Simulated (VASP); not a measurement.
Runs of VASP 6.6.1 on KI. The structure is that of space group Fm-3m (No. 225), or close to it. The cells are those of the table. 

| task | cell | cutoff (eV) | gap on the mesh (eV) | pressure (GPa) |
| --- | --- | --- | --- | --- |
| single point | a = 4.819 Å, angles 60.0, 60.0, 90.0°, 2 atoms | 520 | 4.91 | 2.0 |
| single point | a = 4.566 Å, angles 60.0, 60.0, 90.0°, 2 atoms | 520 | 4.74 | 7.0 |
| single point | a = 4.471 Å, angles 60.0, 60.0, 90.0°, 2 atoms | 520 | (a) | (b) |
| single point | a = 4.695 Å, angles 60.0, 60.0, 90.0°, 2 atoms | 520 | 4.98 | 4.0 |
| relaxation of cell and atoms | relaxed to 4 GPa from a = 5.015 Å, angles 60.0, 60.0, 90.0°, 2 atoms | 600 | 4.98 | 4.0 |

Alike in all rows: level r2SCAN; potentials or basis VASP PAW PBE potentials, release 64 (K_sv, I); no spin polarisation; k mesh 6 × 6 × 6; smearing gaussian 0.01 eV.

Estimate the missing entries.

(a) 4.53; (b) 10.0.

Caveats: the PAW data sets were made with another functional, which shifts forces and pressure a little; spin-orbit coupling is left out, which moves the levels of the heavy elements; the cell stands under pressure (at least some runs); the cell is relaxed towards a set pressure, so the run minimises the enthalpy, not the energy (at least some runs).

A k mesh can miss the band edges, and the runs leave out spin-orbit coupling on I.

Wall times with 2 atoms in the input: r2SCAN single point (4 runs), 27 to 46 s each; r2SCAN cell relaxation, 6.5 min. They ran on one MPI rank of Intel Xeon 8481C. Launch command: `mpirun -np 1 vasp_std > vasp.out`. The times give a sense of scale, and aren't a controlled comparison. The hosts were shared with other jobs, which can slow a run.
